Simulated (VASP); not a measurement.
# WS2 in VASP: notebook, part 2 of 2

VASP 6.6.1. Earlier steps stand in the parts before.

### Step 4. Single point, r2SCAN (strain -1.0%)

POSCAR

```
WS2
1.0
    3.1485079199      0.0000000000      0.0000000000
   -1.5742539599      2.7266878426      0.0000000000
    0.0000000000      0.0000000000     30.8325707176
W S
1 2
Direct
    0.3333333333      0.6666666667      0.2918991116
    0.6666666667      0.3333333333      0.3428284563
    0.6666666667      0.3333333333      0.2409697669
```

INCAR.step1

```
PREC = Accurate
ENCUT = 520
ISMEAR = 0
SIGMA = 0.01
LREAL = False
LASPH = True
NELM = 80
LDIPOL = True
IDIPOL = 3
DIPOL = 0.5 0.5 0.292
NBANDS = 20
GGA = PE
ALGO = Normal
EDIFF = 1E-4
LWAVE = True
LCHARG = False
```

INCAR.step2

```
PREC = Accurate
ENCUT = 520
EDIFF = 1E-7
ISMEAR = 0
SIGMA = 0.01
LREAL = False
LASPH = True
NELM = 80
ALGO = Normal
ISIF = 2
LWAVE = False
LCHARG = False
LDIPOL = True
IDIPOL = 3
DIPOL = 0.5 0.5 0.292
METAGGA = R2SCAN
LMIXTAU = True
NBANDS = 20
ISTART = 1
```

KPOINTS

```
regular mesh
0
Gamma
  12 12 1
```

Potentials or basis: VASP PAW PBE potentials, release 64 (W_sv, S).

On the command line:

```console
cat potpaw_PBE.64/W_sv/POTCAR potpaw_PBE.64/S/POTCAR > POTCAR
cp INCAR.step1 INCAR
mpirun -np 1 vasp_std > vasp.out
cp INCAR.step2 INCAR
mpirun -np 1 vasp_std > vasp.out
```

OUTCAR:

```text
PREC = Accurate
   ENCUT = 520
   EDIFF = 1E-7
   ISMEAR = 0
   LREAL = False
   LASPH = True
   NELM = 80
   ISIF = 2
   METAGGA = R2SCAN
   ISTART = 1

 ion  position               nearest neighbor table
   1  0.333  0.667  0.292-   2 2.40   3 2.40   2 2.40   3 2.40   2 2.40   3 2.40
   2  0.667  0.333  0.343-   1 2.40   1 2.40   1 2.40
   3  0.667  0.333  0.241-   1 2.40   1 2.40   1 2.40

  LATTYP: Found a hexagonal cell.
 ALAT       =     3.1485079199
 C/A-ratio  =     9.7927562839

  Lattice vectors:

 A1 = (   3.1485079199,   0.0000000000,   0.0000000000)
 A2 = (  -1.5742539599,   2.7266878426,   0.0000000000)
 A3 = (   0.0000000000,   0.0000000000,  30.8325707176)

Analysis of symmetry for initial positions (statically):
=====================================================================
 Subroutine PRICEL returns:
 Original cell was already a primitive cell.

 Routine SETGRP: Setting up the symmetry group for a
 hexagonal supercell.

 Subroutine GETGRP returns: Found 12 space group operations
 (whereof  6 operations were pure point group operations)
[... 168 lines left out ...]

 val. band max:       -3.3394113767   @ k =   0.3333   0.3333   0.0000
 cond. band min:      -1.2613377220   @ k =   0.3333   0.3333   0.0000
 fundamental gap:      2.0780736547
 Fermi energy:        -3.1394741467

 k-point     1 :       0.0000    0.0000    0.0000
  band No.  band energies     occupation
      1     -79.2578      2.00000
      2     -42.8718      2.00000
      3     -42.6791      2.00000
      4     -42.6791      2.00000
      5     -18.9286      2.00000
      6     -17.2010      2.00000
[... 426 lines left out ...]
     19       4.2322      0.00000
     20       6.6626      0.00000

------------------------ aborting loop because EDIFF is reached ----------------------------------------

 vacuum level on the upper side and lower side of the slab       (xc-potential included)         0.013         0.013

  FORCE on cell =-STRESS in cart. coord.  units (eV):
  Direction    XX          YY          ZZ          XY          YZ          ZX
  --------------------------------------------------------------------------------------
  -------------------------------------------------------------------------------------
  Total        1.1781326      1.1781326      0.0501440      0.0000000      0.0000000      0.0000000
  in kB        7.1310717      7.1310717      0.3035144      0.0000000      0.0000000      0.0000000
  external PRESSURE =       4.8552193 kB  Pullay stress =       0.0000000 kB

 VOLUME and BASIS-vectors are now :
 -----------------------------------------------------------------------------
  energy-cutoff  :      520.00
  volume of cell :      264.70
      direct lattice vectors                 reciprocal lattice vectors
     3.148507920  0.000000000  0.000000000     0.317610762  0.183372659  0.000000000
    -1.574253960  2.726687843  0.000000000     0.000000000  0.366745318  0.000000000
     0.000000000  0.000000000 30.832570718     0.000000000  0.000000000  0.032433235

 POSITION                                       TOTAL-FORCE (eV/Angst)
 -----------------------------------------------------------------------------------
     -0.00000      1.81779      9.00000         0.000000     -0.000000     -0.000000
      1.57425      0.90890     10.57028        -0.000000      0.000000      0.023501
      1.57425      0.90890      7.42972        -0.000000      0.000000     -0.023501
 -----------------------------------------------------------------------------------
    total drift:                                0.000000      0.000000      0.000038

  FREE ENERGIE OF THE ION-ELECTRON SYSTEM (eV)
  ---------------------------------------------------
  free  energy   TOTEN  =       -70.0270256752 eV

  energy  without entropy=      -70.0270256752  energy(sigma->0) =      -70.02702568

 vacuum level on the upper side and lower side of the slab         2.533         2.534
```

Wall time 22 min (1 thread of AMD EPYC 7R13, shared host); peak memory 0.44 GiB.

Results:

| Quantity | Value |
| --- | --- |
| Free energy | -70.0270 eV |
| Largest force | 0.024 eV/Å |
| Band gap on the k mesh | 2.08 eV |

Forces on the atoms (eV/Å):
```
W    0.000  0.000  0.000
S    0.000  0.000  0.024
S    0.000  0.000 -0.024
```

Caveat: the cell differs from its parent crystal (strain -1.0%); the PAW data sets were made with another functional, which shifts forces and pressure a little; spin-orbit coupling is left out, which moves the levels of the heavy elements.

### Step 5. Single point, r2SCAN

This run uses another cell than the first one.

POSCAR

```
WS2
1.0
    3.1803110302      0.0000000000      0.0000000000
   -1.5901555151      2.7542301441      0.0000000000
    0.0000000000      0.0000000000     30.8325707176
W S
1 2
Direct
    0.3333333333      0.6666666667      0.2918991116
    0.6666666667      0.3333333333      0.3424814393
    0.6666666667      0.3333333333      0.2413167839
```

INCAR.step1

```
ALGO = Normal ; DIPOL = 0.5 0.5 0.292
EDIFF = 1E-4 ; ENCUT = 520
GGA = PE ; IDIPOL = 3
ISMEAR = 0 ; LASPH = T
LCHARG = F ; LDIPOL = T
LREAL = F ; LWAVE = T
NBANDS = 20 ; NELM = 60
PREC = Accurate ; SIGMA = 0.01
```

INCAR.step2

```
ALGO = Normal ; DIPOL = 0.5 0.5 0.292
EDIFF = 1E-6 ; ENCUT = 520
IDIPOL = 3 ; ISIF = 2
ISMEAR = 0 ; ISTART = 1
LASPH = T ; LCHARG = F
LDIPOL = T ; LMIXTAU = T
LREAL = F ; LWAVE = F
METAGGA = R2SCAN ; NBANDS = 20
NELM = 60 ; PREC = Accurate
SIGMA = 0.01
```

KPOINTS

```
k-points
0
Gamma
  12 12 1
```

On the command line:

```console
cat potpaw_PBE.64/W_sv/POTCAR potpaw_PBE.64/S/POTCAR > POTCAR
cp INCAR.step1 INCAR
mpirun -np 1 vasp_std > vasp.out
cp INCAR.step2 INCAR
mpirun -np 1 vasp_std > vasp.out
```

Run time: 16 min. Hardware: 1 thread of AMD EPYC 7R13, shared host; peak memory 0.44 GiB.

Results (log left out):

- Free energy: -70.0398 eV
- Largest force: 0.017 eV/Å
- Band gap on the k mesh: 1.92 eV (least direct gap 1.93 eV)

Forces in eV/Å, atoms in the order of the input:
```
W    0.000  0.000  0.000
S    0.000  0.000  0.017
S    0.000  0.000 -0.017
```

Levels at points of the mesh, in eV from the valence-band top:
```csv
k point,band 10,band 11,band 12,band 13,band 14,band 15,band 16,band 17
"(0.00, 0.00, 0.00)",-2.23,-1.77,-1.77,0.00,3.08,3.08,3.24,3.24
"(0.50, 0.00, 0.00)",-3.63,-2.27,-1.43,-0.98,3.01,3.48,4.42,5.01
```

Caveat: the PAW data sets were made with another functional, which shifts forces and pressure a little; spin-orbit coupling is left out, which moves the levels of the heavy elements.

### Step 6. Single point, HSE06 (strain +4.0%)

POSCAR

```
WS2
1.0
    3.3075234714      0.0000000000      0.0000000000
   -1.6537617357      2.8643993499      0.0000000000
    0.0000000000      0.0000000000     30.8325707176
W S
1 2
Direct
    0.3333333333      0.6666666667      0.2918991116
    0.6666666667      0.3333333333      0.3411686735
    0.6666666667      0.3333333333      0.2426295497
```

INCAR.step1

```
ALGO     = Normal         # electronic algorithm
DIPOL    = 0.5 0.5 0.292
EDIFF    = 1E-5           # SCF threshold, eV
ENCUT    = 520            # plane-wave cutoff, eV
GGA      = PE             # functional
IDIPOL   = 3            
ISIF     = 2              # what is computed and relaxed
ISMEAR   = 0              # smearing method
LASPH    = True           # aspherical terms in the spheres
LDIPOL   = True         
LREAL    = False          # projectors in reciprocal space
LWAVE    = True           # write WAVECAR
NBANDS   = 20             # bands
NELM     = 80             # most SCF steps
PREC     = Accurate       # precision mode
SIGMA    = 0.01           # smearing width, eV
```

INCAR.step2

```
ALGO     = Normal         # electronic algorithm
DIPOL    = 0.5 0.5 0.292
EDIFF    = 1E-7           # SCF threshold, eV
ENCUT    = 520            # plane-wave cutoff, eV
GGA      = PE             # functional
HFSCREEN = 0.2079         # screening, 1/A
IDIPOL   = 3            
ISIF     = 2              # what is computed and relaxed
ISMEAR   = 0              # smearing method
ISTART   = 1            
LASPH    = True           # aspherical terms in the spheres
LCHARG   = True           # write CHGCAR
LDIPOL   = True         
LELF     = True           # ELF
LHFCALC  = True           # exact exchange
LREAL    = False          # projectors in reciprocal space
LVACPOTAV= True         
LVHAR    = True         
LWAVE    = False          # write WAVECAR
NBANDS   = 20             # bands
NELM     = 80             # most SCF steps
PREC     = Accurate       # precision mode
PRECFOCK = Normal       
SIGMA    = 0.01           # smearing width, eV
```

KPOINTS

```
k-points
0
Gamma
  6 6 1
```

Potentials or basis: VASP PAW PBE potentials, release 64 (W_sv, S).

On the command line:

```console
cat potpaw_PBE.64/W_sv/POTCAR potpaw_PBE.64/S/POTCAR > POTCAR
cp INCAR.step1 INCAR
mpirun -np 1 vasp_std > vasp.out
cp INCAR.step2 INCAR
mpirun -np 1 vasp_std > vasp.out
```

Wall time 76 min (1 thread of Intel Xeon Platinum 8259CL at 2.50GHz (Skylake/Cascade Lake), shared host); peak memory 0.63 GiB.

Results (log left out):

```yaml
Free_energy: -27.8923 eV
Largest_force: 0.241 eV/Å
Band_gap_on_the_k_mesh: 1.31 eV (least direct gap 1.76 eV)
```

Forces on the atoms (eV/Å):
```
W    0.000  0.000  0.000
S    0.000  0.000 -0.241
S    0.000  0.000  0.241
```

Levels at points of the mesh, in eV from the valence-band top:
```csv
k point,band 10,band 11,band 12,band 13,band 14,band 15,band 16,band 17
"(0.00, 0.00, 0.00)",-2.58,-2.58,-2.36,0.00,2.93,2.93,3.21,3.21
"(0.50, 0.00, 0.00)",-4.35,-2.52,-2.32,-1.36,2.59,3.04,4.39,5.09
```

Caveat: the cell differs from its parent crystal (strain +4.0%); the PAW data sets were made with another functional, which shifts forces and pressure a little; spin-orbit coupling is left out, which moves the levels of the heavy elements.

### Step 7. Overview

| level | cell | k mesh | grid for exact exchange (PRECFOCK) | share of exact exchange | screening parameter | gap on the mesh (eV) | largest force (eV/Å) |
| --- | --- | --- | --- | --- | --- | --- | --- |
| r2SCAN | a = 3.085, b = 3.085, c = 30.833 Å, angles 90.0, 90.0, 120.0°, 3 atoms, atomic positions A | 12 × 12 × 1 | - | - | - | 2.06 | 0.03 |
| r2SCAN | a = 3.117, b = 3.117, c = 30.833 Å, angles 90.0, 90.0, 120.0°, 3 atoms, atomic positions B | 12 × 12 × 1 | - | - | - | 2.12 | 0.03 |
| r2SCAN | a = 3.149, b = 3.149, c = 30.833 Å, angles 90.0, 90.0, 120.0°, 3 atoms, atomic positions C | 12 × 12 × 1 | - | - | - | 2.08 | 0.02 |
| r2SCAN | a = 3.180, b = 3.180, c = 30.833 Å, angles 90.0, 90.0, 120.0°, 3 atoms, atomic positions D | 12 × 12 × 1 | - | - | - | 1.92 | 0.02 |
| HSE06 | a = 3.308, b = 3.308, c = 30.833 Å, angles 90.0, 90.0, 120.0°, 3 atoms, atomic positions E | 6 × 6 × 1 | Normal | 0.25 | 0.2079 1/Å | 1.31 | 0.24 |

Alike in all rows: task single point; potentials or basis VASP PAW PBE potentials, release 64 (W_sv, S); no spin polarisation; cutoff (eV) 520; smearing gaussian 0.01 eV.

Caveats: the PAW data sets were made with another functional, which shifts forces and pressure a little; spin-orbit coupling is left out, which moves the levels of the heavy elements.

Total energies depend on the potentials used, so only differences within one code and one set of settings carry meaning.
